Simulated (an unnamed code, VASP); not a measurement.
**Two plane-wave programs on ScAl4**

```
Sc Al
1.0
     3.01553    0.00000    0.00000
    -1.50777    2.61153    0.00000
     0.00000    0.00000   23.12995
Sc Al
2 8
Direct
  0.33333 0.66667 0.75000
  0.66667 0.33333 0.25000
  0.33333 0.66667 0.95075
  0.33333 0.66667 0.14601
  0.33333 0.66667 0.35399
  0.33333 0.66667 0.54925
  0.66667 0.33333 0.04925
  0.66667 0.33333 0.45075
  0.66667 0.33333 0.64601
  0.66667 0.33333 0.85399
```

Alike in both runs: task relaxation of cell and atoms; functional PBE; k mesh 12 × 12 × 2; occupations gaussian, width 0.1 eV; no spin polarisation.

|  | VASP | unnamed code |
| --- | --- | --- |
| version | VASP 6.6.1 | unnamed code |
| potentials or method | VASP PAW PBE potentials, release 64 (Sc_sv, Al) | scalar-relativistic, plane waves, PAW |
| plane-wave cutoff (eV) | 600 | 420 |
| valence electrons in the cell | 46 | 46 |

|  | VASP | unnamed code | unnamed code less VASP |
| --- | --- | --- | --- |
| gap on the k mesh at the Fermi level, each at its own relaxed structure (eV) | none | none | - |
| relaxed volume (Å³/atom) | 18.20 | 18.20 | -0.002 |
| relaxed length of the cell vector where the two differ most in proportion (Å) | 22.963 | 22.967 | +0.0045 |

A gap of «none» marks a metal or a gap that the smearing closes.

Cost of the runs:

- unnamed code: 55 s of wall time on 1 thread of an Arm Neoverse V2, started by `dft run input.yaml --threads 1 --pin off --max-ram 2560MiB --backend cpu --events-out ev --progress --plain --runs-dir out`.

Each time is that of a single run on a host shared with other jobs, which can slow it. The unnamed code's time covers its whole relaxation, of 4 steps. The unnamed code was a development build. These times show the scale of the cost.
